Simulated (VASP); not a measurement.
# Hf2O3 (fluorite cell with oxygen removed) (P1) in VASP: single point with PBE

Aim: the single point of Hf2O3 (fluorite cell with oxygen removed) with PBE.

All numbers are computed with VASP 6.6.1; they aren't measurements. Logs are shortened: lines on timing, memory, paths and dates and some standing lists are left out, and cuts for length are marked.

### 1 The cell of the first run

The typed cell holds 10 atoms: a = 5.080 Å, b = 5.080 Å, c = 5.080 Å, α = 90.00°, β = 90.00°, γ = 90.00°.

### 2 Single point, PBE

The input, INCAR:

```
SYSTEM = Hf2O3
ALGO = Normal
EDIFF = 1E-7
ENCUT = 520
GGA = PE
ISIF = 2
ISMEAR = 0
LASPH = .True.
LCHARG = .True.
LELF = .True.
LREAL = .False.
LVHAR = .True.
LWAVE = .False.
NBANDS = 49
NELM = 100
PREC = Accurate
SIGMA = 0.05
```

The input, KPOINTS:

```
k-points
0
Gamma
  6 6 6
  0 0 0
```

The input, POSCAR:

```
Hf2O3
1.0
    5.0800000000      0.0000000000      0.0000000000
    0.0000000000      5.0800000000      0.0000000000
    0.0000000000      0.0000000000      5.0800000000
Hf O
4 6
Direct
    0.0099834195     -0.0027515986      0.0001938199
    0.0024065922      0.4953410057      0.5000121983
    0.4999947418     -0.0103625451      0.5060097914
    0.5035462511      0.4963065218     -0.0010130803
    0.2529840514      0.2484565566      0.7485664424
    0.2414178657      0.7532750806      0.2507315801
    0.7516208263      0.2409850913      0.2597482265
    0.7509114303      0.2477137405      0.7619827100
    0.7497319723      0.7414329998      0.2476069221
    0.7364863281      0.7561972237      0.7475405060
```

Potentials or basis: VASP PAW PBE potentials, release 64 (Hf_pv, O).

Launch:

```console
cat potpaw_PBE.64/Hf_pv/POTCAR potpaw_PBE.64/O/POTCAR > POTCAR
mpirun -np 1 vasp_std > vasp.out
```

OUTCAR:

```text
SYSTEM = Hf2O3
   EDIFF = 1E-7
   ENCUT = 520
   GGA = PE
   ISIF = 2
   ISMEAR = 0
   LASPH = .True.
   LREAL = .False.
   NELM = 100
   PREC = Accurate

 ion  position               nearest neighbor table
   1  0.010  0.997  0.000-   6 2.13   5 2.19   8 2.19   7 2.23   9 2.24  10 2.25   3 3.54   4 3.57
                             4 3.57   3 3.58   2 3.58   2 3.59   2 3.60   2 3.60   3 3.61   4 3.61
   2  0.002  0.495  0.500-   7 2.19   5 2.19   6 2.19   9 2.20   8 2.23  10 2.27   3 3.56   3 3.58
                             4 3.58   1 3.58   1 3.59   4 3.59   4 3.59   1 3.60   1 3.60   4 3.60
   3  0.500  0.990  0.506-  10 2.09   5 2.20   7 2.20   6 2.20   9 2.22   8 2.24   1 3.54   4 3.54
                             2 3.56   1 3.58   2 3.58   4 3.59   4 3.59   2 3.60   1 3.61   2 3.62
   4  0.504  0.496  0.999-   8 2.15   9 2.17  10 2.19   5 2.20   7 2.24   6 2.26   3 3.54   1 3.57
                             1 3.57   2 3.58   3 3.59   2 3.59   2 3.59   3 3.59   2 3.60   1 3.61
   5  0.253  0.248  0.749-   1 2.19   2 2.19   3 2.20   4 2.20
   6  0.241  0.753  0.251-   1 2.13   2 2.19   3 2.20   4 2.26
   7  0.752  0.241  0.260-   2 2.19   3 2.20   1 2.23   4 2.24
   8  0.751  0.248  0.762-   4 2.15   1 2.19   2 2.23   3 2.24
   9  0.750  0.741  0.248-   4 2.17   2 2.20   3 2.22   1 2.24
  10  0.736  0.756  0.748-   3 2.09   4 2.19   1 2.25   2 2.27

  LATTYP: Found a simple cubic cell.
 ALAT       =     5.0800000000

  Lattice vectors:

 A1 = (   5.0800000000,   0.0000000000,   0.0000000000)
 A2 = (   0.0000000000,   5.0800000000,   0.0000000000)
 A3 = (   0.0000000000,   0.0000000000,   5.0800000000)

Analysis of symmetry for initial positions (statically):
=====================================================================
 Subroutine PRICEL returns:
 Original cell was already a primitive cell.

 Routine SETGRP: Setting up the symmetry group for a
 simple cubic supercell.

 Subroutine GETGRP returns: Found  1 space group operations
 (whereof  1 operations were pure point group operations)
 out of a pool of 48 trial point group operations.

The static configuration has the point symmetry C_1 .

Analysis of symmetry for dynamics (positions and initial velocities):
=====================================================================
 Subroutine PRICEL returns:
 Original cell was already a primitive cell.

 Routine SETGRP: Setting up the symmetry group for a
 simple cubic supercell.

 Subroutine GETGRP returns: Found  1 space group operations
 (whereof  1 operations were pure point group operations)
 out of a pool of 48 trial point group operations.

The dynamic configuration has the point symmetry C_1 .

 Subroutine INISYM returns: Found  1 space group operations
 (whereof  1 operations are pure point group operations),
 and found     1 'primitive' translations

----------------------------------------------------------------------------------------

                                     Primitive cell

  volume of cell :     131.0965

  direct lattice vectors                    reciprocal lattice vectors
     5.080000000  0.000000000  0.000000000     0.196850394  0.000000000  0.000000000
     0.000000000  5.080000000  0.000000000     0.000000000  0.196850394  0.000000000
     0.000000000  0.000000000  5.080000000     0.000000000  0.000000000  0.196850394

  length of vectors
     5.080000000  5.080000000  5.080000000     0.196850394  0.196850394  0.196850394

  position of ions in fractional coordinates (direct lattice)
     0.009983420  0.997248401  0.000193820
     0.002406592  0.495341006  0.500012198
     0.499994742  0.989637455  0.506009791
     0.503546251  0.496306522  0.998986920
     0.252984051  0.248456557  0.748566442
     0.241417866  0.753275081  0.250731580
     0.751620826  0.240985091  0.259748227
     0.750911430  0.247713740  0.761982710
     0.749731972  0.741433000  0.247606922
     0.736486328  0.756197224  0.747540506

  ion indices of the primitive-cell ions
   primitive index   ion index
                 1           1
                 2           2
                 3           3
                 4           4
                 5           5
                 6           6
                 7           7
                 8           8
                 9           9
                10          10

----------------------------------------------------------------------------------------

 KPOINTS: k-points

Automatic generation of k-mesh.
 Grid dimensions read from file:
 generate k-points for:    6    6    6

 Generating k-lattice:

  Cartesian coordinates                     Fractional coordinates (reciprocal lattice)
     0.032808399  0.000000000  0.000000000     0.166666667  0.000000000  0.000000000
     0.000000000  0.032808399  0.000000000     0.000000000  0.166666667  0.000000000
     0.000000000  0.000000000  0.032808399     0.000000000  0.000000000  0.166666667

  Length of vectors
     0.032808399  0.032808399  0.032808399

  Shift w.r.t. Gamma in fractional coordinates (k-lattice)
     0.000000000  0.000000000  0.000000000

 Subroutine IBZKPT returns following result:
 ===========================================

 Found    112 irreducible k-points:

 Following reciprocal coordinates:
            Coordinates               Weight
  0.000000  0.000000  0.000000      1.000000
  0.166667  0.000000  0.000000      2.000000
  0.000000  0.166667  0.000000      2.000000
  0.000000  0.000000  0.166667      2.000000
  0.333333  0.000000  0.000000      2.000000
  0.000000  0.333333  0.000000      2.000000
[... 16 lines left out ...]
  0.000000 -0.333333  0.166667      2.000000
 -0.166667  0.000000  0.333333      2.000000
 [... further k-points ...]
   k-points           NKPTS =    112   k-points in BZ     NKDIM =    112   number of bands    NBANDS=     49
   number of dos      NEDOS =    301   number of ions     NIONS =     10
   total plane-waves  NPLWV =  64000
   dimension x,y,z NGX =    40 NGY =   40 NGZ =   40
   dimension x,y,z NGXF=    80 NGYF=   80 NGZF=   80
   ions per type =               4   6
   NGX,Y,Z   is equivalent  to a cutoff of  13.09, 13.09, 13.09 a.u.
   NGXF,Y,Z  is equivalent  to a cutoff of  26.18, 26.18, 26.18 a.u.
 SYSTEM =  Hf2O3
   PREC   = accura    normal or accurate (medium, high low for compatibility)
   ISTART =      0    job   : 0-new  1-cont  2-samecut
   ICHARG =      2    charge: 1-file 2-atom 10-const
   ISPIN  =      1    spin polarized calculation?
   LNONCOLLINEAR =      F non collinear calculations
   LSORBIT =      F    spin-orbit coupling
   LASPH  =      T    aspherical Exc in radial PAW
   ENCUT  =  520.0 eV  38.22 Ry    6.18 a.u.   9.45  9.45  9.45*2*pi/ulx,y,z
   NELM   =    100;   NELMIN=  2; NELMDL= -5     # of ELM steps
   EDIFF  = 0.1E-06   stopping-criterion for ELM
   LREAL  =      F    real-space projection
   EDIFFG = 0.1E-05   stopping-criterion for IOM
   NSW    =      0    number of steps for IOM
   IBRION =     -1    ionic relax: 0-MD 1-quasi-New 2-CG
   NFREE  =      0    steps in history (QN), initial steepest desc. (CG)
   ISIF   =      2    stress and relaxation
   ISYM   =      2    0-nonsym 1-usesym 2-fastsym
   POTIM  = 0.5000    time-step for ionic-motion
   TEBEG  =    0.0;   TEEND  =   0.0 temperature during run
   PSTRESS=    0.0 pullay stress
   NELECT =      76.0000    total number of electrons
   NUPDOWN=      -1.0000    fix difference up-down
   EMIN   =  10.00;   EMAX   =-10.00  energy-range for DOS
   EFERMI =   0.00;   METHOD = LEGACY
   ISMEAR =     0;   SIGMA  =   0.05  broadening in eV -4-tet -1-fermi 0-gaus
   EFERMI_NEDOS =   21; number of points for ismear=-14 and -15
   IALGO  =     38    algorithm
   IMIX   =      4    mixing-type and parameters
     AMIX     =   0.40;   BMIX     =  1.00
     AMIX_MAG =   1.60;   BMIX_MAG =  1.00
  volume/ion in A,a.u.               =      13.11        88.47
  Fermi-wavevector in a.u.,A,eV,Ry     =   1.365051  2.579573 25.352622  1.863365
  Thomas-Fermi vector in A             =   2.491314
   LORBIT       =      0    0 simple, 1 ext, 2 COOP (PROOUT), +10 PAW based schemes
   GGA     = PE    functional components
   LHFCALC =     F    Hartree Fock is set to
   AEXX    =    0.0000 exact exchange contribution
   IVDW    =     0    specifies the selected vdW correction
   LEPSILON=     F    determine dielectric tensor
   LRPA    =     F    only Hartree local field effects (RPA)
 non-spin polarized calculation
 Gauss-broadening in eV      SIGMA  =   0.05
  energy-cutoff  :      520.00
  volume of cell :      131.10
 maximum number of plane-waves:      3575
 NGX is ok and might be reduce to    40
   NGX = 19   NGY = 19   NGZ = 19

 number of electron      76.0000014 magnetization

 Free energy of the ion-electron system (eV)
  ---------------------------------------------------
  ext. energy  EPLUGINS =         0.00000000
  ---------------------------------------------------
  free energy    TOTEN  =       -98.67601938 eV

  energy without entropy =      -98.67513463  energy(sigma->0) =      -98.67557701

 E-fermi :   6.1898     XC(G=0): -11.2851

 val. band max:        6.1554355209   @ k =   0.3333   0.5000   0.5000
 cond. band min:       6.2201665811   @ k =   0.5000   0.1667   0.0000
 fundamental gap:      0.0647310601
 Fermi energy:         6.1898427957

 k-point     1 :       0.0000    0.0000    0.0000
  band No.  band energies     occupation
      1     -26.7384      2.00000
      2     -26.6237      2.00000
      3     -26.4992      2.00000
      4     -26.4103      2.00000
      5     -26.3614      2.00000
      6     -26.3539      2.00000
[... 41 lines left out ...]
     48       9.6501      0.00000
     49       9.7691      0.00000

 k-point     2 :       0.1667    0.0000    0.0000
  band No.  band energies     occupation
      1     -26.7171      2.00000
      2     -26.6007      2.00000
      3     -26.4882      2.00000
      4     -26.4307      2.00000
      5     -26.3605      2.00000
      6     -26.3527      2.00000
[... 1136 lines left out ...]
 k-point    24 :      -0.1667    0.0000    0.3333
  band No.  band energies     occupation
      1     -26.6354      2.00000
      2     -26.5608      2.00000
      3     -26.4739      2.00000
      4     -26.4517      2.00000
      5     -26.4155      2.00000
      6     -26.3634      2.00000
[... 41 lines left out ...]
     48       9.7818      0.00000
     49      10.1676      0.00000

 [... further k-points ...]
[... 5 lines left out ...]
  --------------------------------------------------------------------------------------
  -------------------------------------------------------------------------------------
  Total       -5.2444662     -5.0819105     -5.0749567     -0.3668124     -0.2494324      0.5613695
  in kB      -64.0944961    -62.1078446    -62.0228591     -4.4829456     -3.0484029      6.8606972
  external PRESSURE =     -62.7417333 kB  Pullay stress =       0.0000000 kB

 VOLUME and BASIS-vectors are now :
 -----------------------------------------------------------------------------
  energy-cutoff  :      520.00
  volume of cell :      131.10
      direct lattice vectors                 reciprocal lattice vectors
     5.080000000  0.000000000  0.000000000     0.196850394  0.000000000  0.000000000
     0.000000000  5.080000000  0.000000000     0.000000000  0.196850394  0.000000000
     0.000000000  0.000000000  5.080000000     0.000000000  0.000000000  0.196850394

 POSITION                                       TOTAL-FORCE (eV/Angst)
 -----------------------------------------------------------------------------------
      0.05072      5.06602      0.00098        -0.736880      0.168998      0.206428
      0.01223      2.51633      2.54006        -0.569349     -0.093357     -0.224619
      2.53997      5.02736      2.57053         0.473257      0.350015     -0.313858
      2.55801      2.52124      5.07485         0.462966     -0.092016      0.265386
      1.28516      1.26216      3.80272        -0.073040     -0.200174     -0.160071
      1.22640      3.82664      1.27372         0.516456     -0.015020      0.291564
      3.81823      1.22420      1.31952        -0.190850      0.025040      0.100810
      3.81463      1.25839      3.87087         0.128070      0.437876     -0.194539
      3.80864      3.76648      1.25784        -0.210210     -0.092071     -0.033633
      3.74135      3.84148      3.79751         0.199579     -0.489291      0.062533
 -----------------------------------------------------------------------------------
    total drift:                               -0.000866     -0.000429      0.001253

  FREE ENERGIE OF THE ION-ELECTRON SYSTEM (eV)
  ---------------------------------------------------
  free  energy   TOTEN  =       -98.6760193832 eV

  energy  without entropy=      -98.6751346280  energy(sigma->0) =      -98.67557701
```

It took 12 min on 1 thread of Intel Xeon 6975P-C (Granite Rapids), shared host; peak memory 0.6 GiB.

What came out:

```yaml
Free_energy: -98.6760 eV
Pressure: -6.3 GPa
Largest_force: 0.784 eV/Å
Band_gap_on_the_k_mesh: zero (band 38 reaches 6.24 eV, above the bottom of band 39 at 6.07 eV)
```

Forces in eV/Å, atoms in the order of the input:
```
Hf  -0.737  0.169  0.206
Hf  -0.569 -0.093 -0.225
Hf   0.473  0.350 -0.314
Hf   0.463 -0.092  0.265
O   -0.073 -0.200 -0.160
O    0.516 -0.015  0.292
O   -0.191  0.025  0.101
O    0.128  0.438 -0.195
O   -0.210 -0.092 -0.034
O    0.200 -0.489  0.063
```

Levels at points of the mesh, in eV from the Fermi level:
| k point | band 36 | band 37 | band 38 | band 39 | band 40 | band 41 |
| --- | --- | --- | --- | --- | --- | --- |
| (0.00, 0.00, 0.00) | -3.39 | -2.36 | -1.50 | 0.52 | 0.60 | 0.74 |
| (0.50, 0.00, 0.00) | -3.56 | -1.55 | -0.59 | -0.12 | 0.86 | 1.07 |
| (0.00, 0.50, 0.00) | -3.41 | -1.11 | -0.96 | 0.80 | 0.83 | 0.98 |
| (0.00, 0.00, 0.50) | -3.41 | -1.09 | -0.98 | 0.79 | 0.87 | 0.96 |
| (0.50, 0.50, 0.00) | -3.66 | -0.44 | -0.33 | 0.87 | 0.93 | 1.04 |
| (0.00, 0.50, 0.50) | -3.91 | -0.61 | -0.27 | 0.59 | 0.62 | 1.17 |
| (0.50, 0.00, 0.50) | -3.65 | -0.45 | -0.32 | 0.82 | 0.94 | 1.04 |
| (0.50, 0.50, 0.50) | -4.82 | -0.21 | 0.05 | 1.35 | 1.38 | 1.55 |

Caveat: spin-orbit coupling is left out, which moves the levels of the heavy elements.
